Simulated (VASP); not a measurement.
# HgTe (P3_121) in VASP: notebook, part 2 of 2

VASP 6.6.1.

## Step 3: Single point, PBEsol (biaxial strain in the a-b plane: +1.0 %, then relaxed in part)

INCAR

```
SYSTEM = HgTe
PREC = Accurate
ENCUT = 520
EDIFF = 1E-6
ISMEAR = 0
SIGMA = 0.02
LREAL = .FALSE.
LASPH = .TRUE.
NELM = 60
ALGO = Normal
ISIF = 2
LWAVE = .FALSE.
LCHARG = .TRUE.
GGA = PS
LELF = .TRUE.
LVHAR = .TRUE.
NBANDS = 36
```

KPOINTS

```
Automatic mesh
0
G
  12 12 4
  0 0 0
```

POSCAR

```
HgTe
1.0
    4.5580418684      0.0000000000      0.0000000000
   -2.2790209342      3.9473800496      0.0000000000
    0.0000000000      0.0000000000     10.0633218026
Hg Te
3 3
Direct
    0.3566021729      0.3566021729      0.0000000000
    0.0000000000      0.6433978271      0.6666666667
    0.6433978271      0.0000000000      0.3333333333
    0.4619450379      0.4619450379      0.5000000000
    0.0000000000      0.5380549621      0.1666666667
    0.5380549621      0.0000000000      0.8333333333
```

Potentials or basis: VASP PAW PBE potentials, release 64 (Hg, Te).

Command:

```console
$ cat potpaw_PBE.64/Hg/POTCAR potpaw_PBE.64/Te/POTCAR > POTCAR
$ mpirun -np 1 vasp_std > vasp.out
```

OUTCAR:

```text
SYSTEM = HgTe
   PREC = Accurate
   ENCUT = 520
   EDIFF = 1E-6
   ISMEAR = 0
   LREAL = .FALSE.
   LASPH = .TRUE.
   NELM = 60
   ISIF = 2
   GGA = PS

 ion  position               nearest neighbor table
   1  0.357  0.357  0.000-   5 2.74   6 2.74   5 3.11   6 3.11   6 3.65   5 3.65
   2  0.000  0.643  0.667-   6 2.74   4 2.74   6 3.11   4 3.11   6 3.65   4 3.65
   3  0.643  0.000  0.333-   5 2.74   4 2.74   5 3.11   4 3.11   5 3.65   4 3.65
   4  0.462  0.462  0.500-   2 2.74   3 2.74   2 3.11   3 3.11   3 3.65   2 3.65
   5  0.000  0.538  0.167-   3 2.74   1 2.74   3 3.11   1 3.11   3 3.65   1 3.65
   6  0.538  0.000  0.833-   2 2.74   1 2.74   2 3.11   1 3.11   2 3.65   1 3.65

  LATTYP: Found a hexagonal cell.
 ALAT       =     4.5580418684
 C/A-ratio  =     2.2078168857

  Lattice vectors:

 A1 = (   4.5580418684,   0.0000000000,   0.0000000000)
 A2 = (  -2.2790209342,   3.9473800496,   0.0000000000)
 A3 = (   0.0000000000,   0.0000000000,  10.0633218026)

Analysis of symmetry for initial positions (statically):
=====================================================================
 Subroutine PRICEL returns:
 Original cell was already a primitive cell.

 Routine SETGRP: Setting up the symmetry group for a
 hexagonal supercell.

 Subroutine GETGRP returns: Found  6 space group operations
 (whereof  2 operations were pure point group operations)
 out of a pool of 24 trial point group operations.

The static configuration has the point symmetry C_2 .
 The point group associated with its full space group is D_3 .

Analysis of symmetry for dynamics (positions and initial velocities):
=====================================================================
 Subroutine PRICEL returns:
 Original cell was already a primitive cell.

 Routine SETGRP: Setting up the symmetry group for a
 hexagonal supercell.

 Subroutine GETGRP returns: Found  6 space group operations
 (whereof  2 operations were pure point group operations)
 out of a pool of 24 trial point group operations.

The dynamic configuration has the point symmetry C_2 .
 The point group associated with its full space group is D_3 .

 Subroutine INISYM returns: Found  6 space group operations
 (whereof  2 operations are pure point group operations),
 and found     1 'primitive' translations

----------------------------------------------------------------------------------------

                                     Primitive cell

  volume of cell :     181.0625

  direct lattice vectors                    reciprocal lattice vectors
     4.558041868  0.000000000  0.000000000     0.219392456  0.126666294  0.000000000
    -2.279020934  3.947380050  0.000000000     0.000000000  0.253332587  0.000000000
     0.000000000  0.000000000 10.063321803     0.000000000  0.000000000  0.099370766

  length of vectors
     4.558041868  4.558041868 10.063321803     0.253332587  0.253332587  0.099370766

  position of ions in fractional coordinates (direct lattice)
     0.356602173  0.356602173  0.000000000
     1.000000000  0.643397827  0.666666667
     0.643397827  0.000000000  0.333333333
     0.461945038  0.461945038  0.500000000
     1.000000000  0.538054962  0.166666667
     0.538054962  0.000000000  0.833333333

[... 28 lines left out ...]
     0.000000000  0.000000000  0.000000000

 Subroutine IBZKPT returns following result:
 ===========================================

 Found     69 irreducible k-points:

 Following reciprocal coordinates:
            Coordinates               Weight
  0.000000  0.000000  0.000000      1.000000
  0.083333 -0.000000  0.000000      6.000000
  0.166667 -0.000000  0.000000      6.000000
  0.250000  0.000000  0.000000      6.000000
  0.333333  0.000000  0.000000      6.000000
  0.416667 -0.000000  0.000000      6.000000
[... 16 lines left out ...]
  0.166667 -0.000000  0.250000      6.000000
  0.000000  0.166667  0.250000      6.000000
 [... further k-points ...]
   k-points           NKPTS =     69   k-points in BZ     NKDIM =     69   number of bands    NBANDS=     36
   number of dos      NEDOS =    301   number of ions     NIONS =      6
   total plane-waves  NPLWV = 103680
   dimension x,y,z NGX =    36 NGY =   36 NGZ =   80
   dimension x,y,z NGXF=    72 NGYF=   72 NGZF=  160
   ions per type =               3   3
   NGX,Y,Z   is equivalent  to a cutoff of  13.13, 13.13, 13.22 a.u.
   NGXF,Y,Z  is equivalent  to a cutoff of  26.26, 26.26, 26.43 a.u.
 SYSTEM =  HgTe
   PREC   = accura    normal or accurate (medium, high low for compatibility)
   ISTART =      0    job   : 0-new  1-cont  2-samecut
   ICHARG =      2    charge: 1-file 2-atom 10-const
   ISPIN  =      1    spin polarized calculation?
   LNONCOLLINEAR =      F non collinear calculations
   LSORBIT =      F    spin-orbit coupling
   LASPH  =      T    aspherical Exc in radial PAW
   ENCUT  =  520.0 eV  38.22 Ry    6.18 a.u.   8.47  8.47 18.71*2*pi/ulx,y,z
   NELM   =     60;   NELMIN=  2; NELMDL= -5     # of ELM steps
   EDIFF  = 0.1E-05   stopping-criterion for ELM
   LREAL  =      F    real-space projection
   EDIFFG = 0.1E-04   stopping-criterion for IOM
   NSW    =      0    number of steps for IOM
   IBRION =     -1    ionic relax: 0-MD 1-quasi-New 2-CG
   NFREE  =      0    steps in history (QN), initial steepest desc. (CG)
   ISIF   =      2    stress and relaxation
   ISYM   =      2    0-nonsym 1-usesym 2-fastsym
   POTIM  = 0.5000    time-step for ionic-motion
   TEBEG  =    0.0;   TEEND  =   0.0 temperature during run
   PSTRESS=    0.0 pullay stress
   NELECT =      54.0000    total number of electrons
   NUPDOWN=      -1.0000    fix difference up-down
   EMIN   =  10.00;   EMAX   =-10.00  energy-range for DOS
   EFERMI =   0.00;   METHOD = LEGACY
   ISMEAR =     0;   SIGMA  =   0.02  broadening in eV -4-tet -1-fermi 0-gaus
   EFERMI_NEDOS =   21; number of points for ismear=-14 and -15
   IALGO  =     38    algorithm
   IMIX   =      4    mixing-type and parameters
     AMIX     =   0.40;   BMIX     =  1.00
     AMIX_MAG =   1.60;   BMIX_MAG =  1.00
  volume/ion in A,a.u.               =      30.18       203.65
  Fermi-wavevector in a.u.,A,eV,Ry     =   1.093780  2.066944 16.277386  1.196354
  Thomas-Fermi vector in A             =   2.230072
   LORBIT       =      0    0 simple, 1 ext, 2 COOP (PROOUT), +10 PAW based schemes
   GGA     = PS    functional components
   LHFCALC =     F    Hartree Fock is set to
   AEXX    =    0.0000 exact exchange contribution
   IVDW    =     0    specifies the selected vdW correction
   LEPSILON=     F    determine dielectric tensor
   LRPA    =     F    only Hartree local field effects (RPA)
 non-spin polarized calculation
 Gauss-broadening in eV      SIGMA  =   0.02
  energy-cutoff  :      520.00
  volume of cell :      181.06
 maximum number of plane-waves:      4927
 NGX is ok and might be reduce to    36
   NGX = 17   NGY = 17   NGZ = 37

 number of electron      54.0000001 magnetization

 Free energy of the ion-electron system (eV)
  ---------------------------------------------------
  ext. energy  EPLUGINS =         0.00000000
  ---------------------------------------------------
  free energy    TOTEN  =       -12.88287021 eV

  energy without entropy =      -12.88287021  energy(sigma->0) =      -12.88287021

 E-fermi :   3.9854     XC(G=0):  -9.6715

 val. band max:        3.8786867178   @ k =   0.0000   0.0000   0.5000
 cond. band min:       4.1924334449   @ k =   0.0000   0.0000   0.0000
 fundamental gap:      0.3137467271
 Fermi energy:         3.9853641645

 k-point     1 :       0.0000    0.0000    0.0000
  band No.  band energies     occupation
      1      -8.3898      2.00000
      2      -7.4516      2.00000
      3      -7.4516      2.00000
      4      -3.5743      2.00000
      5      -3.5743      2.00000
      6      -3.3153      2.00000
[... 925 lines left out ...]
     35       8.9023      0.00000
     36       9.4859      0.00000

 [... further k-points ...]
[... 5 lines left out ...]
  --------------------------------------------------------------------------------------
  -------------------------------------------------------------------------------------
  Total       -0.2432628     -0.2432628      0.2149097     -0.0000000     -0.0000000      0.0000000
  in kB       -2.1525724     -2.1525724      1.9016827     -0.0000000     -0.0000000      0.0000000
  external PRESSURE =      -0.8011540 kB  Pullay stress =       0.0000000 kB

 VOLUME and BASIS-vectors are now :
 -----------------------------------------------------------------------------
  energy-cutoff  :      520.00
  volume of cell :      181.06
      direct lattice vectors                 reciprocal lattice vectors
     4.558041868  0.000000000  0.000000000     0.219392456  0.126666294  0.000000000
    -2.279020934  3.947380050  0.000000000     0.000000000  0.253332587  0.000000000
     0.000000000  0.000000000 10.063321803     0.000000000  0.000000000  0.099370766

 POSITION                                       TOTAL-FORCE (eV/Angst)
 -----------------------------------------------------------------------------------
      0.81270      1.40764      0.00000         0.004362      0.007555     -0.000000
     -1.46632      2.53974      6.70888         0.004362     -0.007555      0.000000
      2.93263      0.00000      3.35444        -0.008724     -0.000000     -0.000000
      1.05278      1.82347      5.03166        -0.016580     -0.028718     -0.000000
     -1.22624      2.12391      1.67722        -0.016580      0.028718     -0.000000
      2.45248      0.00000      8.38610         0.033161     -0.000000      0.000000
 -----------------------------------------------------------------------------------
    total drift:                                0.000002      0.000003     -0.000000

  FREE ENERGIE OF THE ION-ELECTRON SYSTEM (eV)
  ---------------------------------------------------
  free  energy   TOTEN  =       -12.8828702147 eV

  energy  without entropy=      -12.8828702147  energy(sigma->0) =      -12.88287021
```

Run time: 6.9 min. Hardware: 1 thread of Intel Xeon 6975P-C, shared host; peak memory 0.55 GiB.

Results:

```
Free energy            : -12.8829 eV
Pressure               : -0.1 GPa
Largest force          : 0.033 eV/Å
Band gap on the k mesh : 0.31 eV, indirect (least direct gap 0.46 eV)
```

Forces on the atoms (eV/Å):
```
Hg   0.004  0.008  0.000
Hg   0.004 -0.008  0.000
Hg  -0.009  0.000  0.000
Te  -0.017 -0.029  0.000
Te  -0.017  0.029  0.000
Te   0.033  0.000  0.000
```

Levels at points of the mesh, in eV from the valence-band top:
```tsv
k point	band 25	band 26	band 27	band 28	band 29	band 30
(0.00, 0.00, 0.00)	-0.28	-0.28	-0.15	0.31	1.99	1.99
(0.50, 0.00, 0.00)	-1.54	-1.20	-0.95	0.58	1.24	1.71
(0.00, 0.00, 0.50)	-0.33	-0.33	0.00	1.31	1.31	1.92
(0.50, 0.00, 0.50)	-2.08	-1.26	-0.95	0.82	1.33	2.37
```

Caveat: the cell differs from its parent crystal (biaxial strain in the a-b plane: +1.0 %, then relaxed in part); the PAW data sets were made with another functional, which shifts forces and pressure a little; spin-orbit coupling is left out, which moves the levels of the heavy elements.

## Step 4: Single point, PBEsol

This run uses another cell than the first one, of 30.18 Å³/atom, 1.025 times its volume.

INCAR

```
PREC     = Accurate       # precision mode
ENCUT    = 520            # plane-wave cutoff, eV
EDIFF    = 1E-6           # SCF threshold, eV
ISMEAR   = 0              # smearing method
SIGMA    = 0.02           # smearing width, eV
LREAL    = F              # projectors in reciprocal space
LASPH    = T              # aspherical terms in the spheres
NELM     = 100            # most SCF steps
ALGO     = Normal         # electronic algorithm
ISIF     = 2              # what is computed and relaxed
LWAVE    = F              # write WAVECAR
LCHARG   = F              # write CHGCAR
GGA      = PS             # functional
NBANDS   = 36             # bands
```

KPOINTS

```
Automatic mesh
0
Gamma
  12 12 4
```

POSCAR is that of step 3.

Command:

```console
$ cat potpaw_PBE.64/Hg/POTCAR potpaw_PBE.64/Te/POTCAR > POTCAR
$ mpirun -np 1 vasp_std > vasp.out
```

Run time: 6.4 min. Hardware: 1 thread of Intel Xeon 6975P-C, shared host; peak memory 0.55 GiB.

Results (log left out):

```yaml
Free_energy: -12.8829 eV
Pressure: -0.1 GPa
Largest_force: 0.033 eV/Å
Band_gap_on_the_k_mesh: 0.31 eV, indirect (least direct gap 0.46 eV)
```

Forces on the atoms (eV/Å):
```
Hg   0.004  0.008  0.000
Hg   0.004 -0.008  0.000
Hg  -0.009  0.000  0.000
Te  -0.017 -0.029  0.000
Te  -0.017  0.029  0.000
Te   0.033  0.000  0.000
```

Stress tensor (GPa, compression positive):
```
-0.22  0.00  0.00
 0.00 -0.22  0.00
 0.00  0.00  0.19
```

Levels at points of the mesh, in eV from the valence-band top:
| k point | band 25 | band 26 | band 27 | band 28 | band 29 | band 30 |
| --- | --- | --- | --- | --- | --- | --- |
| (0.00, 0.00, 0.00) | -0.28 | -0.28 | -0.15 | 0.31 | 1.99 | 1.99 |
| (0.50, 0.00, 0.00) | -1.54 | -1.20 | -0.95 | 0.58 | 1.24 | 1.71 |
| (0.00, 0.00, 0.50) | -0.33 | -0.33 | 0.00 | 1.31 | 1.31 | 1.92 |
| (0.50, 0.00, 0.50) | -2.08 | -1.26 | -0.95 | 0.82 | 1.33 | 2.37 |

Caveat: the PAW data sets were made with another functional, which shifts forces and pressure a little; spin-orbit coupling is left out, which moves the levels of the heavy elements. A k mesh can miss the band edges.

## Step 5: Single point, PBEsol (biaxial strain in the a-b plane: +1.0 %)

INCAR

```
SYSTEM = HgTe
PREC = Accurate ; ENCUT = 520
EDIFF = 1E-6 ; ISMEAR = 0
SIGMA = 0.02 ; LREAL = .False.
LASPH = .True. ; NELM = 60
ALGO = Normal ; ISIF = 2
LWAVE = .False. ; LCHARG = .True.
GGA = PS ; LELF = .True.
LVHAR = .True. ; NBANDS = 36
```

KPOINTS

```
regular mesh
0
Gamma
  12 12 4
  0 0 0
```

POSCAR

```
HgTe
1.0
    4.5580418684      0.0000000000      0.0000000000
   -2.2790209342      3.9473800496      0.0000000000
    0.0000000000      0.0000000000     10.0953799645
Hg Te
3 3
Direct
    0.3556896463      0.3556896463      0.0000000000
    0.0000000000      0.6443103537      0.6666666667
    0.6443103537      0.0000000000      0.3333333333
    0.4587185877      0.4587185877      0.5000000000
    0.0000000000      0.5412814123      0.1666666667
    0.5412814123      0.0000000000      0.8333333333
```

Command:

```console
$ cat potpaw_PBE.64/Hg/POTCAR potpaw_PBE.64/Te/POTCAR > POTCAR
$ mpirun -np 1 vasp_std > vasp.out
```

It took 7.8 min on 1 thread of Intel Xeon Platinum 8259CL at 2.50GHz (Skylake/Cascade Lake), shared host; peak memory 0.55 GiB.

It converged, with:

| Quantity | Value |
| --- | --- |
| Free energy | -12.8824 eV |
| Pressure | -0.5 GPa |
| Largest force | 0.048 eV/Å |
| Band gap on the k mesh | 0.33 eV, indirect (least direct gap 0.48 eV) |

Forces in eV/Å, atoms in the order of the input:
```
Hg   0.005  0.009  0.000
Hg   0.005 -0.009  0.000
Hg  -0.011  0.000  0.000
Te   0.024  0.042  0.000
Te   0.024 -0.042  0.000
Te  -0.048  0.000  0.000
```

Stress tensor (GPa, compression positive):
```
-0.57  0.00  0.00
 0.00 -0.57  0.00
 0.00  0.00 -0.23
```

Levels at points of the mesh, in eV from the valence-band top:
| k point | band 23 | band 24 | band 25 | band 26 | band 27 | band 28 | band 29 | band 30 | band 31 | band 32 |
| --- | --- | --- | --- | --- | --- | --- | --- | --- | --- | --- |
| (0.00, 0.00, 0.00) | -1.22 | -1.22 | -0.26 | -0.26 | -0.15 | 0.33 | 1.99 | 1.99 | 3.15 | 3.15 |
| (0.50, 0.00, 0.00) | -2.38 | -2.28 | -1.52 | -1.17 | -0.92 | 0.55 | 1.24 | 1.69 | 2.77 | 3.92 |
| (0.00, 0.00, 0.50) | -1.38 | -1.27 | -0.30 | -0.30 | 0.00 | 1.30 | 1.30 | 1.96 | 2.55 | 4.01 |
| (0.50, 0.00, 0.50) | -2.59 | -2.07 | -2.05 | -1.22 | -0.93 | 0.81 | 1.29 | 2.39 | 2.87 | 3.82 |

Caveat: the cell differs from its parent crystal (biaxial strain in the a-b plane: +1.0 %); the PAW data sets were made with another functional, which shifts forces and pressure a little; spin-orbit coupling is left out, which moves the levels of the heavy elements. A k mesh can miss the band edges.

## Step 6: Overview

| cell | gap on the mesh (eV) | pressure (GPa) | largest force (eV/Å) |
| --- | --- | --- | --- |
| a = 4.468, b = 4.468, c = 10.217 Å, angles 90.0, 90.0, 120.0°, 6 atoms | 0.35 | 0.9 | 0.11 |
| a = 4.558, b = 4.558, c = 10.063 Å, angles 90.0, 90.0, 120.0°, 6 atoms | 0.31 | -0.1 | 0.03 |
| a = 4.558, b = 4.558, c = 10.095 Å, angles 90.0, 90.0, 120.0°, 6 atoms | 0.33 | -0.5 | 0.05 |

Alike in all rows: task single point; level PBEsol; potentials or basis VASP PAW PBE potentials, release 64 (Hg, Te); no spin polarisation; k mesh 12 × 12 × 4; cutoff (eV) 520; smearing gaussian 0.02 eV.

Caveats: the PAW data sets were made with another functional, which shifts forces and pressure a little; spin-orbit coupling is left out, which moves the levels of the heavy elements.

Total energies depend on the potentials used, so only differences within one code and one set of settings carry meaning.
